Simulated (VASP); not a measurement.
TmCr: single point with PBE

The system is TmCr.

```xyz
2
Lattice="-2.9649 0.0000 2.9649 0.0000 2.9649 2.9649 -2.9649 2.9649 0.0000" Properties=species:S:1:pos:R:3 pbc="T T T"
Tm    0.0000    0.0000    0.0000
Cr   -1.4824    1.4824    1.4824
```

* Program: VASP 6.6.1
* Task: single point
* Functional: PBE
* Potentials or basis: VASP PAW PBE potentials, release 64 (Tm, Cr_pv)
* Cutoff: 600 eV
* k mesh: 5 × 5 × 5
* Occupations: fermi-dirac, width 0.05 eV
* Spin: collinear spin, antiferromagnetic start
* Starting moments: [1.0, -1.0] μB
* Dipole correction: no
* Further INCAR settings: ALGO = Normal; EDIFF = 1e-06; NBANDS = 28

| Item | Value |
| --- | --- |
| Pressure | 8.4 GPa |
| Net moment | -3.12 μB per cell |
| Site moments | Tm +0.73; Cr -3.62 μB |
| Valence electrons inside the program's atomic spheres | Tm 21.32; Cr 10.84 |

Levels at points of the mesh, in eV from the Fermi level:
Spin up:
```
           k point  band 13  band 14  band 15  band 16  band 17  band 18  band 19  band 20
(0.00, 0.00, 0.00)    -0.92    -0.92    -0.92     0.37     0.37     1.09     1.09     1.09
```
Spin down:
```tsv
k point	band 17	band 18	band 19	band 20	band 21	band 22
(0.00, 0.00, 0.00)	-0.22	-0.22	-0.22	-0.09	1.78	1.78
```

Wall time 2.5 min on 1 thread of AMD EPYC 7R43 64-Core Processor (Zen 3), on a shared host, peak memory 0.24 GiB.

Caveat: the k points lie up to 0.37 Å⁻¹ apart; the magnetic or orbital state may not be the lowest; spin-orbit coupling is left out, which moves the levels of the heavy elements; semilocal functionals describe open f shells poorly, which spoils levels, moments and volumes. The state reached can hang on the start; a lower one may exist.
